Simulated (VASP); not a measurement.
Set up this calculation in VASP 6.6.1, as the native input.

```yaml
Task: single point
Functional: PBE
Potentials_or_basis: VASP PAW PBE potentials, release 64 (B)
Cutoff: 500 eV
k_mesh: 8 × 8 × 6
Occupations: gaussian, width 0.1 eV
Spin: no spin polarisation
Dipole_correction: no
Further_INCAR_settings: ALGO = Normal; EDIFF = 1e-06; NBANDS = 10
```

The structure of B lies in POSCAR:

```
B
1.0
    2.0831484500      0.0000000000      0.0000000000
    0.0000000000      2.0831484500      0.0000000000
    0.0000000000      0.0000000000      3.5652066700
B
2
Direct
    0.0000000000      0.0000000000      0.7318476600
    0.0000000000      0.0000000000      0.2681523400
```

The cell was generated, and may not be a known phase.

One way to write it, as run:

INCAR

```
SYSTEM = B
PREC = Accurate ; ENCUT = 500
EDIFF = 1E-6 ; ISMEAR = 0
SIGMA = 0.1 ; LREAL = .False.
LASPH = .True. ; NELM = 120
ALGO = Normal ; ISIF = 2
LWAVE = .False. ; LCHARG = .False.
GGA = PE ; NBANDS = 10
GGA_COMPAT = .False.
```

KPOINTS

```
Automatic mesh
0
Gamma
  8 8 6
  0 0 0
```

Potentials or basis: VASP PAW PBE potentials, release 64 (B).

Command:

```console
$ cat potpaw_PBE.64/B/POTCAR > POTCAR
$ mpirun -np 1 vasp_std > vasp.out
```

Results of the run:

- Pressure: -13.2 GPa
- Largest force: 1.904 eV/Å
- Band gap on the k mesh: zero (bands 3 and 4 overlap by 9.02 eV)

Caveat: the k points lie up to 0.38 Å⁻¹ apart, too coarse for converged energies and pressures of a metal; forces of over 1 eV/Å act on the atoms, so gaps and moduli don't describe the material at rest.

It used 7.3 s of CPU time on 1 thread of Intel(R) Xeon(R) Processor (Emerald Rapids), on a shared host.
